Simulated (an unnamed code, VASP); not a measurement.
## MgO in VASP and in the unnamed code

The input POSCAR:

```
MgO
1.0
    2.9380209034      0.0000000000      0.0000000000
   -1.4690104517      2.5444007392      0.0000000000
    0.0000000000      0.0000000000      2.6796800000
Mg O
1 1
Direct
    0.0000000000      0.0000000000      0.0000000000
    0.3333333333      0.6666666667      0.5000000000
```

Contents of INCAR.step1:

```
SYSTEM = MgO
ALGO = Normal
EDIFF = 1E-5
ENCUT = 520
GGA = PE
ISIF = 2
ISMEAR = -1
LASPH = .TRUE.
LCHARG = .FALSE.
LREAL = .FALSE.
LWAVE = .TRUE.
NBANDS = 11
NELM = 100
PREC = Accurate
SIGMA = 0.05
```

INCAR.step2

```
SYSTEM = MgO
ALGO = Normal
EDIFF = 1E-6
ENCUT = 520
GGA = PE
HFSCREEN = 0.2079
ISIF = 2
ISMEAR = -1
ISTART = 1
LASPH = .TRUE.
LCHARG = .FALSE.
LHFCALC = .TRUE.
LREAL = .FALSE.
LWAVE = .FALSE.
NBANDS = 11
NELM = 100
PREC = Accurate
PRECFOCK = Normal
SIGMA = 0.05
```

File KPOINTS:

```
k-points
0
G
  5 5 5
  0 0 0
```

input

```
crystal:
  lattice:
    - [2.9380209034, 0.0, 0.0]
    - [-1.4690104517, 2.5444007392, 0.0]
    - [0.0, 0.0, 2.67968]
  atoms:
    - { symbol: Mg, position: [0.0, 0.0, 0.0] }
    - { symbol: O, position: [0.3333333333, 0.6666666667, 0.5] }
hamiltonian:
  xc: hse06
  pseudopotentials: { kind: paw }
kpoints:
  mp_grid: { grid: [5, 5, 5] }
  band_path:
    path:
      - [[0.0, 0.0, 0.0], [0.5, 0.0, 0.0], [0.3333333333, 0.3333333333, 0.0], [0.0, 0.0, 0.0], [0.0, 0.0, 0.5], [0.5, 0.0, 0.5], [0.3333333333, 0.3333333333, 0.5], [0.0, 0.0, 0.5]]
      - [[0.5, 0.0, 0.5], [0.5, 0.0, 0.0]]
      - [[0.3333333333, 0.3333333333, 0.0], [0.3333333333, 0.3333333333, 0.5]]
    npoints: 4
scf:
  occupations: { method: fermi_dirac, width: 0.05 }
  n_extra_bands: 6
output:
  forces: true
  stress: true
  eigenvalues: true
  fatbands: false
  write_density: true
  write_potential: true
  elf: true
  volumetric_format: npy
```

Alike in both runs: functional HSE06; k mesh 5 × 5 × 5; occupations fermi-dirac, width 0.05 eV; no spin polarisation.

|  | VASP | unnamed code |
| --- | --- | --- |
| version | VASP 6.6.1 | unnamed code |
| potentials or method | VASP PAW PBE potentials, release 64 (Mg, O) | unnamed-code PAW |
| plane-wave cutoff (eV) | 520 | 420 |
| valence electrons in the cell | 8 | 16 |
| task | single point | band structure |

|  | VASP | unnamed code | unnamed code less VASP |
| --- | --- | --- | --- |
| gap on the k mesh at the Fermi level (eV) | 4.57 | 4.62 | +0.045 |
| least direct gap on the mesh (eV) | 4.99 | 5.03 | +0.040 |
| pressure (GPa) | -6.0 | -5.7 | +0.34 |
| traceless stress, the component that is largest in VASP (GPa) | -0.96 | -0.91 | +0.049 |

VASP's potentials hold 8 valence electrons a cell and the unnamed code's 16, so a difference there can come from the potentials and not from the codes.

The k mesh is coarse, so the values compare programs but aren't converged.

Cost of the runs:

- unnamed code: 27 s of wall time on 1 NVIDIA H100 GPU, with 2 threads of an AMD EPYC 7R13 (Zen 3).

Each run was timed once on a host shared with other jobs, which can slow it. A time includes anything else that the run computed. The unnamed code was a development build.
